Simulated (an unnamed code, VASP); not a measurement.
**Two plane-wave programs on Pt**

Contents of POSCAR:

```
Pt
1.0
    1.9110070698      1.9110070698      0.0000000000
   -1.9110070698      1.9110070698      0.0000000000
    0.0000000000      0.0000000000      3.8220141395
Pt
2
Direct
    0.0000000000      0.0000000000      0.0000000000
    0.5000000000      0.5000000000      0.5000000000
```

Contents of INCAR.step1:

```
SYSTEM = Pt
ALGO = Normal ; EDIFF = 1E-4
ENCUT = 520 ; GGA = PE
ISMEAR = 0 ; LASPH = .True.
LCHARG = .False. ; LREAL = .False.
LWAVE = .True. ; NBANDS = 17
NELM = 80 ; PREC = Accurate
SIGMA = 0.1
```

The input INCAR.step2:

```
SYSTEM = Pt
ALGO = Normal ; EDIFF = 1E-6
ENCUT = 520 ; ISIF = 2
ISMEAR = 0 ; ISTART = 1
LASPH = .True. ; LCHARG = .False.
LMIXTAU = .True. ; LREAL = .False.
LWAVE = .False. ; METAGGA = R2SCAN
NBANDS = 17 ; NELM = 80
PREC = Accurate ; SIGMA = 0.1
```

KPOINTS

```
k-points
0
Gamma
  18 18 14
  0 0 0
```

Input for the unnamed code:

```yaml
crystal:
  lattice:
    - [1.9110070698, 1.9110070698, 0.0]
    - [-1.9110070698, 1.9110070698, 0.0]
    - [0.0, 0.0, 3.8220141395]
  atoms:
    - { symbol: Pt, position: [0.0, 0.0, 0.0] }
    - { symbol: Pt, position: [0.5, 0.5, 0.5] }
basis:
  ecutwfc: 500
kpoints:
  mp_grid: { grid: [18, 18, 14] }
hamiltonian:
  xc: r2scan
scf:
  occupations: { method: gaussian, width: 0.1 }
output:
  forces: true
  stress: true
  eigenvalues: true
```

Change from the starting cell: equal strain along all axes, cell held, atoms relaxed: -3.0 %.

Alike in both runs: task single point; functional r2SCAN; k mesh 18 × 18 × 14; occupations gaussian, width 0.1 eV; no spin polarisation.

```csv
,VASP,unnamed code
version,VASP 6.6.1,unnamed code
potentials or method,"VASP PAW PBE potentials, release 64 (Pt)","scalar-relativistic, plane waves, PAW"
plane-wave cutoff (eV),520,500
valence electrons in the cell,20,36
```

|  | VASP | unnamed code | unnamed code less VASP |
| --- | --- | --- | --- |
| gap on the k mesh at the Fermi level (eV) | none | none | - |
| pressure (GPa) | 33.0 | 31.7 | -1.33 |

VASP's potentials were made for PBE, not for r2SCAN. A gap of «none» marks a metal or a gap that the smearing closes. Both programs put the cell under a high pressure, so it lies far from rest at this level. VASP's potentials hold 20 valence electrons a cell and the unnamed code's 36, so a difference there can come from the potentials and not from the codes.

Spin-orbit coupling is off throughout.

Time and hardware:

|  | unnamed code | VASP |
| --- | --- | --- |
| wall time | 16 s | not given |
| run on | 1 thread | 1 core |
| processor | AMD EPYC 7R43 (Zen 3) | Intel Xeon Platinum 8488C (Sapphire Rapids) |
| launch command | `dft run input.yaml --threads 1 --pin off --max-ram 2560MiB --backend cpu --events-out ev --progress --plain --runs-dir out` | `mpirun -np 1 vasp_std > vasp.out` |

Each run was timed once on a shared host, so it is rough. A run may also have computed things that aren't shown. The unnamed code was a development build. These times show the scale of the cost.
